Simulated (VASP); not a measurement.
# KMo2 (Fm-3m) in VASP: a series of runs

Runs on KMo2. Level: PBE. Tasks: single point.

Program: VASP 6.6.1. These are calculated values, not measurements. Logs are shortened: lines on timing, memory, paths and dates and some standing lists are left out, and cuts for length are marked.

## Step 1: The cell of the first run

It takes space group Fm-3m (No. 225, cubic). The conventional cell has a = 6.347 Å, b = 6.347 Å, c = 6.347 Å, α = 90.00°, β = 90.00°, γ = 90.00°. Within 3.6 Å of K (site symmetry m-3m) lie 8 Mo at 2.75 Å. Within 3.6 Å of Mo (site symmetry -43m) lie 4 K at 2.75 Å and 6 Mo at 3.17 Å.

The cell was generated, and may not be a known phase.

## Step 2: Single point, PBE

File INCAR:

```
SYSTEM = KMo2
PREC = Accurate
ENCUT = 500
EDIFF = 1E-6
ISMEAR = 0
SIGMA = 0.1
LREAL = .False.
LASPH = .True.
NELM = 120
ALGO = Normal
ISIF = 2
LWAVE = .False.
LCHARG = .False.
GGA = PE
NBANDS = 26
GGA_COMPAT = .False.
```

File KPOINTS:

```
regular mesh
0
Gamma
  4 4 4
  0 0 0
```

File POSCAR:

```
KMo2
1.0
    0.0000000000      3.1736196350      3.1736196350
    3.1736196350      0.0000000000      3.1736196350
    3.1736196350      3.1736196350      0.0000000000
K Mo
1 2
Direct
    0.0000000000      0.0000000000      0.0000000000
    0.2500000000      0.2500000000      0.2500000000
    0.7500000000      0.7500000000      0.7500000000
```

Potentials or basis: VASP PAW PBE potentials, release 64 (K_sv, Mo_sv).

On the command line:

```
$ cat potpaw_PBE.64/K_sv/POTCAR potpaw_PBE.64/Mo_sv/POTCAR > POTCAR
$ mpirun -np 1 vasp_std > vasp.out
```

OUTCAR:

```text
SYSTEM = KMo2
   PREC = Accurate
   ENCUT = 500
   EDIFF = 1E-6
   ISMEAR = 0
   LREAL = .False.
   LASPH = .True.
   NELM = 120
   ISIF = 2
   GGA = PE

 ion  position               nearest neighbor table
   1  0.000  0.000  0.000-   2 2.75   3 2.75   3 2.75   3 2.75   3 2.75   2 2.75   2 2.75   2 2.75

   2  0.250  0.250  0.250-   1 2.75   1 2.75   1 2.75   1 2.75   3 3.17   3 3.17   3 3.17   3 3.17
                             3 3.17   3 3.17
   3  0.750  0.750  0.750-   1 2.75   1 2.75   1 2.75   1 2.75   2 3.17   2 3.17   2 3.17   2 3.17
                             2 3.17   2 3.17

  LATTYP: Found a face centered cubic cell.
 ALAT       =     6.3472392700

  Lattice vectors:

 A1 = (   0.0000000000,   3.1736196350,   3.1736196350)
 A2 = (   3.1736196350,   0.0000000000,   3.1736196350)
 A3 = (   3.1736196350,   3.1736196350,   0.0000000000)

Analysis of symmetry for initial positions (statically):
=====================================================================
 Subroutine PRICEL returns:
 Original cell was already a primitive cell.

 Routine SETGRP: Setting up the symmetry group for a
 face centered cubic supercell.

 Subroutine GETGRP returns: Found 48 space group operations
 (whereof 48 operations were pure point group operations)
 out of a pool of 48 trial point group operations.

The static configuration has the point symmetry O_h .

Analysis of symmetry for dynamics (positions and initial velocities):
=====================================================================
 Subroutine PRICEL returns:
 Original cell was already a primitive cell.

 Routine SETGRP: Setting up the symmetry group for a
 face centered cubic supercell.

 Subroutine GETGRP returns: Found 48 space group operations
 (whereof 48 operations were pure point group operations)
 out of a pool of 48 trial point group operations.

The dynamic configuration has the point symmetry O_h .

 Subroutine INISYM returns: Found 48 space group operations
 (whereof 48 operations are pure point group operations),
 and found     1 'primitive' translations

----------------------------------------------------------------------------------------

                                     Primitive cell

  volume of cell :      63.9285

  direct lattice vectors                    reciprocal lattice vectors
     0.000000000  3.173619635  3.173619635    -0.157548811  0.157548811  0.157548811
     3.173619635  0.000000000  3.173619635     0.157548811 -0.157548811  0.157548811
     3.173619635  3.173619635  0.000000000     0.157548811  0.157548811 -0.157548811

  length of vectors
     4.488175930  4.488175930  4.488175930     0.272882545  0.272882545  0.272882545

  position of ions in fractional coordinates (direct lattice)
     0.000000000  0.000000000  0.000000000
     0.250000000  0.250000000  0.250000000
     0.750000000  0.750000000  0.750000000

  ion indices of the primitive-cell ions
   primitive index   ion index
                 1           1
                 2           2
                 3           3

----------------------------------------------------------------------------------------

 KPOINTS: regular mesh

Automatic generation of k-mesh.
 Grid dimensions read from file:
 generate k-points for:    4    4    4

 Generating k-lattice:

  Cartesian coordinates                     Fractional coordinates (reciprocal lattice)
    -0.039387203  0.039387203  0.039387203     0.250000000  0.000000000  0.000000000
     0.039387203 -0.039387203  0.039387203     0.000000000  0.250000000  0.000000000
     0.039387203  0.039387203 -0.039387203     0.000000000  0.000000000  0.250000000

  Length of vectors
     0.068220636  0.068220636  0.068220636

  Shift w.r.t. Gamma in fractional coordinates (k-lattice)
     0.000000000  0.000000000  0.000000000

 Subroutine IBZKPT returns following result:
 ===========================================

 Found      8 irreducible k-points:

 Following reciprocal coordinates:
            Coordinates               Weight
  0.000000  0.000000  0.000000      1.000000
  0.250000  0.000000  0.000000      8.000000
  0.500000  0.000000  0.000000      4.000000
  0.250000  0.250000  0.000000      6.000000
  0.500000  0.250000  0.000000     24.000000
 -0.250000  0.250000  0.000000     12.000000
  0.500000  0.500000  0.000000      3.000000
 -0.250000  0.500000  0.250000      6.000000
   k-points           NKPTS =      8   k-points in BZ     NKDIM =      8   number of bands    NBANDS=     26
   number of dos      NEDOS =    301   number of ions     NIONS =      3
   total plane-waves  NPLWV =  46656
   dimension x,y,z NGX =    36 NGY =   36 NGZ =   36
   dimension x,y,z NGXF=    72 NGYF=   72 NGZF=   72
   ions per type =               1   2
   NGX,Y,Z   is equivalent  to a cutoff of  13.33, 13.33, 13.33 a.u.
   NGXF,Y,Z  is equivalent  to a cutoff of  26.67, 26.67, 26.67 a.u.
 SYSTEM =  KMo2
   PREC   = accura    normal or accurate (medium, high low for compatibility)
   ISTART =      0    job   : 0-new  1-cont  2-samecut
   ICHARG =      2    charge: 1-file 2-atom 10-const
   ISPIN  =      1    spin polarized calculation?
   LNONCOLLINEAR =      F non collinear calculations
   LSORBIT =      F    spin-orbit coupling
   LASPH  =      T    aspherical Exc in radial PAW
   ENCUT  =  500.0 eV  36.75 Ry    6.06 a.u.   8.18  8.18  8.18*2*pi/ulx,y,z
   NELM   =    120;   NELMIN=  2; NELMDL= -5     # of ELM steps
   EDIFF  = 0.1E-05   stopping-criterion for ELM
   LREAL  =      F    real-space projection
   EDIFFG = 0.1E-04   stopping-criterion for IOM
   NSW    =      0    number of steps for IOM
   IBRION =     -1    ionic relax: 0-MD 1-quasi-New 2-CG
   NFREE  =      0    steps in history (QN), initial steepest desc. (CG)
   ISIF   =      2    stress and relaxation
   ISYM   =      2    0-nonsym 1-usesym 2-fastsym
   POTIM  = 0.5000    time-step for ionic-motion
   TEBEG  =    0.0;   TEEND  =   0.0 temperature during run
   PSTRESS=    0.0 pullay stress
   NELECT =      37.0000    total number of electrons
   NUPDOWN=      -1.0000    fix difference up-down
   EMIN   =  10.00;   EMAX   =-10.00  energy-range for DOS
   EFERMI =   0.00;   METHOD = LEGACY
   ISMEAR =     0;   SIGMA  =   0.10  broadening in eV -4-tet -1-fermi 0-gaus
   EFERMI_NEDOS =   21; number of points for ismear=-14 and -15
   IALGO  =     38    algorithm
   IMIX   =      4    mixing-type and parameters
     AMIX     =   0.40;   BMIX     =  1.00
     AMIX_MAG =   1.60;   BMIX_MAG =  1.00
  volume/ion in A,a.u.               =      21.31       143.80
  Fermi-wavevector in a.u.,A,eV,Ry     =   1.364302  2.578157 25.324797  1.861320
  Thomas-Fermi vector in A             =   2.490630
   LORBIT       =      0    0 simple, 1 ext, 2 COOP (PROOUT), +10 PAW based schemes
   GGA     = PE    functional components
   LHFCALC =     F    Hartree Fock is set to
   AEXX    =    0.0000 exact exchange contribution
   IVDW    =     0    specifies the selected vdW correction
   LEPSILON=     F    determine dielectric tensor
   LRPA    =     F    only Hartree local field effects (RPA)
 non-spin polarized calculation
 Gauss-broadening in eV      SIGMA  =   0.10
  energy-cutoff  :      500.00
  volume of cell :       63.93
 maximum number of plane-waves:      1639
 NGX is ok and might be reduce to    36

 number of electron      37.0000001 magnetization

 Free energy of the ion-electron system (eV)
  ---------------------------------------------------
  ext. energy  EPLUGINS =         0.00000000
  ---------------------------------------------------
  free energy    TOTEN  =       -12.71466202 eV

  energy without entropy =      -12.68994481  energy(sigma->0) =      -12.70230341

 E-fermi :   6.1040     XC(G=0): -10.9573

 val. band max:        6.0907056792   @ k =  -0.2500   0.2500   0.0000
 cond. band min:       6.2498593365   @ k =   0.5000   0.2500   0.0000
 fundamental gap:      0.1591536574
 Fermi energy:         6.1039952229

 k-point     1 :       0.0000    0.0000    0.0000
  band No.  band energies     occupation
      1     -54.6343      2.00000
      2     -54.5800      2.00000
      3     -28.7963      2.00000
      4     -28.7963      2.00000
      5     -28.7963      2.00000
      6     -28.6161      2.00000
[... 18 lines left out ...]
     25      10.2816      0.00000
     26      10.2816      0.00000

 k-point     2 :       0.2500    0.0000    0.0000
  band No.  band energies     occupation
      1     -54.6262      2.00000
      2     -54.5878      2.00000
      3     -28.7783      2.00000
      4     -28.7714      2.00000
      5     -28.7714      2.00000
      6     -28.6589      2.00000
[... 18 lines left out ...]
     25      11.7407      0.00000
     26      11.7407      0.00000

 k-point     3 :       0.5000    0.0000    0.0000
  band No.  band energies     occupation
      1     -54.6068      2.00000
      2     -54.6068      2.00000
      3     -28.7480      2.00000
      4     -28.7132      2.00000
      5     -28.7119      2.00000
      6     -28.7119      2.00000
[... 18 lines left out ...]
     25      12.3341      0.00000
     26      12.3341      0.00000

 k-point     4 :       0.2500    0.2500    0.0000
  band No.  band energies     occupation
      1     -54.6250      2.00000
      2     -54.5888      2.00000
      3     -28.8121      2.00000
      4     -28.8121      2.00000
      5     -28.7559      2.00000
      6     -28.6857      2.00000
[... 18 lines left out ...]
     25      10.0376      0.00000
     26      11.3565      0.00000

 k-point     5 :       0.5000    0.2500    0.0000
  band No.  band energies     occupation
      1     -54.6131      2.00000
      2     -54.6003      2.00000
      3     -28.8419      2.00000
      4     -28.7966      2.00000
      5     -28.7926      2.00000
      6     -28.6311      2.00000
[... 18 lines left out ...]
     25      11.4693      0.00000
     26      11.5534      0.00000

 k-point     6 :      -0.2500    0.2500    0.0000
  band No.  band energies     occupation
      1     -54.6159      2.00000
      2     -54.5977      2.00000
      3     -28.8387      2.00000
      4     -28.7422      2.00000
      5     -28.7226      2.00000
      6     -28.7019      2.00000
[... 18 lines left out ...]
     25      10.1929      0.00000
     26      12.8695      0.00000

 k-point     7 :       0.5000    0.5000    0.0000
  band No.  band energies     occupation
      1     -54.6157      2.00000
      2     -54.5976      2.00000
      3     -28.8915      2.00000
      4     -28.8277      2.00000
      5     -28.8277      2.00000
      6     -28.5933      2.00000
[... 18 lines left out ...]
     25      10.6315      0.00000
     26      10.6315      0.00000

 k-point     8 :      -0.2500    0.5000    0.2500
  band No.  band energies     occupation
      1     -54.6067      2.00000
      2     -54.6067      2.00000
      3     -28.8791      2.00000
      4     -28.8403      2.00000
      5     -28.7115      2.00000
      6     -28.7115      2.00000
[... 18 lines left out ...]
     25      10.4042      0.00000
     26      10.4042      0.00000

------------------------ aborting loop because EDIFF is reached ----------------------------------------

  FORCE on cell =-STRESS in cart. coord.  units (eV):
  Direction    XX          YY          ZZ          XY          YZ          ZX
  --------------------------------------------------------------------------------------
  -------------------------------------------------------------------------------------
  Total        0.1538367      0.1538367      0.1538367     -0.0000000     -0.0000000      0.0000000
  in kB        3.8554571      3.8554571      3.8554571     -0.0000000     -0.0000000      0.0000000
  external PRESSURE =       3.8554571 kB  Pullay stress =       0.0000000 kB

 VOLUME and BASIS-vectors are now :
 -----------------------------------------------------------------------------
  energy-cutoff  :      500.00
  volume of cell :       63.93
      direct lattice vectors                 reciprocal lattice vectors
     0.000000000  3.173619635  3.173619635    -0.157548811  0.157548811  0.157548811
     3.173619635  0.000000000  3.173619635     0.157548811 -0.157548811  0.157548811
     3.173619635  3.173619635  0.000000000     0.157548811  0.157548811 -0.157548811

 POSITION                                       TOTAL-FORCE (eV/Angst)
 -----------------------------------------------------------------------------------
      0.00000      0.00000      0.00000        -0.000000     -0.000000      0.000000
      1.58681      1.58681      1.58681        -0.000000     -0.000000     -0.000000
      4.76043      4.76043      4.76043         0.000000      0.000000      0.000000
 -----------------------------------------------------------------------------------
    total drift:                                0.000000      0.000000      0.000000

  FREE ENERGIE OF THE ION-ELECTRON SYSTEM (eV)
  ---------------------------------------------------
  free  energy   TOTEN  =       -12.7146620184 eV

  energy  without entropy=      -12.6899448092  energy(sigma->0) =      -12.70230341
```

It took 25 s on 1 thread of Intel Xeon 8481C, shared host; peak memory 0.2 GiB.

What came out:

- Free energy: -12.7147 eV
- Pressure: 0.4 GPa
- Band gap on the k mesh: zero (an odd number of electrons rules out a gap without spin polarisation)

Levels at points of the mesh, in eV from the Fermi level:
| k point | band 14 | band 15 | band 16 | band 17 | band 18 | band 19 | band 20 | band 21 | band 22 | band 23 |
| --- | --- | --- | --- | --- | --- | --- | --- | --- | --- | --- |
| (0.00, 0.00, 0.00) | -2.52 | -2.52 | -0.78 | -0.78 | -0.78 | 1.13 | 1.13 | 1.13 | 2.69 | 2.69 |
| (0.50, 0.00, 0.00) | -1.11 | -1.11 | -1.04 | -0.40 | -0.40 | -0.35 | -0.35 | -0.12 | 0.66 | 0.66 |
| (0.50, 0.50, 0.00) | -2.12 | -1.79 | -1.53 | -0.14 | -0.14 | 0.39 | 0.39 | 0.88 | 1.59 | 2.60 |

Caveat: the k points lie up to 0.43 Å⁻¹ apart, too coarse for converged energies and pressures of a metal.

## Step 3: Single point, PBE

File INCAR:

```
SYSTEM = KMo2
  PREC = Accurate
  ENCUT = 500
  EDIFF = 1E-6
  ISMEAR = 0
  SIGMA = 0.1
  LREAL = .False.
  LASPH = .True.
  NELM = 120
  ALGO = Normal
  ISIF = 2
  LWAVE = .False.
  LCHARG = .False.
  GGA = PE
  NBANDS = 26
  GGA_COMPAT = .False.
```

File KPOINTS:

```
regular mesh
0
Gamma
  6 6 6
  0 0 0
```

POSCAR is that of step 2.

Potentials or basis: VASP PAW PBE potentials, release 64 (K_sv, Mo_sv).

On the command line:

```
$ cat potpaw_PBE.64/K_sv/POTCAR potpaw_PBE.64/Mo_sv/POTCAR > POTCAR
$ mpirun -np 1 vasp_std > vasp.out
```

OUTCAR:

```text
SYSTEM = KMo2
   PREC = Accurate
   ENCUT = 500
   EDIFF = 1E-6
   ISMEAR = 0
   LREAL = .False.
   LASPH = .True.
   NELM = 120
   ISIF = 2
   GGA = PE

 ion  position               nearest neighbor table
   1  0.000  0.000  0.000-   2 2.75   3 2.75   3 2.75   3 2.75   3 2.75   2 2.75   2 2.75   2 2.75

   2  0.250  0.250  0.250-   1 2.75   1 2.75   1 2.75   1 2.75   3 3.17   3 3.17   3 3.17   3 3.17
                             3 3.17   3 3.17
   3  0.750  0.750  0.750-   1 2.75   1 2.75   1 2.75   1 2.75   2 3.17   2 3.17   2 3.17   2 3.17
                             2 3.17   2 3.17

  LATTYP: Found a face centered cubic cell.
[... 651 lines left out ...]
  --------------------------------------------------------------------------------------
  -------------------------------------------------------------------------------------
  Total        0.3200601      0.3200601      0.3200601      0.0000000     -0.0000000     -0.0000000
  in kB        8.0213515      8.0213515      8.0213515      0.0000000     -0.0000000     -0.0000000
  external PRESSURE =       8.0213515 kB  Pullay stress =       0.0000000 kB

 VOLUME and BASIS-vectors are now :
 -----------------------------------------------------------------------------
  energy-cutoff  :      500.00
  volume of cell :       63.93
      direct lattice vectors                 reciprocal lattice vectors
     0.000000000  3.173619635  3.173619635    -0.157548811  0.157548811  0.157548811
     3.173619635  0.000000000  3.173619635     0.157548811 -0.157548811  0.157548811
     3.173619635  3.173619635  0.000000000     0.157548811  0.157548811 -0.157548811

 POSITION                                       TOTAL-FORCE (eV/Angst)
 -----------------------------------------------------------------------------------
      0.00000      0.00000      0.00000        -0.000000     -0.000000     -0.000000
      1.58681      1.58681      1.58681        -0.000000     -0.000000      0.000000
      4.76043      4.76043      4.76043         0.000000      0.000000     -0.000000
 -----------------------------------------------------------------------------------
    total drift:                                0.000000      0.000000      0.000000

  FREE ENERGIE OF THE ION-ELECTRON SYSTEM (eV)
  ---------------------------------------------------
  free  energy   TOTEN  =       -12.7062115869 eV

  energy  without entropy=      -12.6857285442  energy(sigma->0) =      -12.69597007
```

stdout:

```text
POSCAR found type information on POSCAR K Mo
 POSCAR found :  2 types and       3 ions
 scaLAPACK will be used
 LDA part: xc-table for (Slater+PW92), standard interpolation
 POSCAR, INCAR and KPOINTS ok, starting setup
 FFT: planning ... GRIDC
 FFT: planning ... GRID_SOFT
 FFT: planning ... GRID
 WAVECAR not read
 entering main loop
```

Run time: 23 s. Hardware: 1 thread of Intel Xeon (Emerald Rapids), shared host; peak memory 0.21 GiB.

What came out:

```yaml
Free_energy: -12.7062 eV
Pressure: 0.8 GPa
Band_gap_on_the_k_mesh: zero (an odd number of electrons rules out a gap without spin polarisation)
```

The gap in the log of VASP goes by the Fermi energy; the results here count the filled bands.